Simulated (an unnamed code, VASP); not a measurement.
# Nb in VASP and in the unnamed code

```
Nb
1.0
     0.00000    3.21951    3.21951
     3.21951    0.00000    3.21951
     3.21951    3.21951    0.00000
Nb
2
Direct
  0.00000 0.00000 0.00000
  0.25000 0.25000 0.25000
```

Alike in both runs: task relaxation of cell and atoms; functional PBE; k mesh 11 × 11 × 11; occupations fermi-dirac, width 0.08 eV; no spin polarisation.

|  | VASP | unnamed code |
| --- | --- | --- |
| version | VASP 6.6.1 | unnamed code |
| potentials or method | VASP PAW PBE potentials, release 64 (Nb_sv) | PAW with the unnamed code's earlier generated frozen-core files (soft_1), scalar-relativistic |
| plane-wave cutoff (eV) | 600 | 420 |
| valence electrons in the cell | 26 | 26 |

|  | VASP | unnamed code | unnamed code less VASP |
| --- | --- | --- | --- |
| relaxed volume (Å³/atom) | 25.83 | 25.84 | +0.011 |
| relaxed length of the cell vector where the two differ most in proportion (Å) | 4.180 | 4.181 | +0.0006 |

Noted on VASP's run: the volume moved by over 15 %.

Time and hardware:

|  | VASP | unnamed code |
| --- | --- | --- |
| wall time | not given | 19 s |
| run on | 1 core | 1 thread |
| processor | Intel Xeon 8259CL | Arm Neoverse V1 |
| launch command | `mpirun -np 1 vasp_std > vasp.out` | `dft run input.yaml --threads 1 --pin off --max-ram 2048MiB --backend cpu --events-out ev --progress --plain --runs-dir out` |

Each time is that of a single run on a shared host, so it is rough. The unnamed code's time covers its whole relaxation, of 6 steps. The unnamed code was a development build. These times show the scale of the cost.
